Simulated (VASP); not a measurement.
Runs of VASP 6.6.1 on Ni. The structure is that of space group Pm-3m (No. 221), or close to it. The cells are those of the table. This isn't the form of Ni at room conditions, which is fcc.

```tsv
task	level	potentials or basis	spin	cell	cutoff (eV)	gap on the mesh (eV)	pressure (GPa)	moment (μB)
single point	PBE	VASP PAW PBE potentials, release 64 (Ni)	off	a = 2.329 Å, 1 atom	520	none	(b)	-
electric field gradients	LDA	VASP PAW LDA potentials, release 64 (Ni)	collinear, ferromagnetic start	a = 2.329 Å, 1 atom	520	none	-13.6	0.51
electric field gradients	PBEsol	VASP PAW PBE potentials, release 64 (Ni)	collinear, ferromagnetic start	a = 2.329 Å, 1 atom	520	none	-7.7	0.56
single point	PBE	VASP PAW PBE potentials, release 64 (Ni)	collinear, ferromagnetic start	a = 2.329 Å, 1 atom	520	none	(a)	0.54
electric field gradients	r2SCAN	VASP PAW PBE potentials, release 64 (Ni)	collinear, ferromagnetic start	a = 2.329 Å, 1 atom	520	none	-4.4	0.85
single point	LDA	VASP PAW LDA potentials, release 64 (Ni)	collinear, ferromagnetic start	a = 2.329 Å, 1 atom	520	none	-13.6	0.51
relaxation of cell and atoms	PBE	VASP PAW PBE potentials, release 64 (Ni)	collinear, ferromagnetic start	relaxed from a = 2.232 Å, 1 atom	600	none	0.0	0.54
```

Alike in all rows: k mesh 16 × 16 × 16; smearing fermi-dirac 0.05 eV.

Question: Estimate the missing entries.

Answer: (a) -0.2; (b) -1.0.

Caveats: the cell stands under tension (at least some runs); the PAW data sets were made with another functional, which shifts forces and pressure a little (at least some runs).

A gap of «none» marks levels without a gap at the run's occupations.

Run times: 7 timed runs behind this took 24 s to 6.2 min of wall time each (median 67 s), on one MPI rank of Intel Xeon 8259CL. Among them: PBE single point (2 runs), 24 to 60 s each; LDA single point, 60 s; PBE cell relaxation, 5.7 min. Launch command: `mpirun -np 1 vasp_std > vasp.out`. This isn't a like-for-like benchmark. The hosts were shared with other jobs.
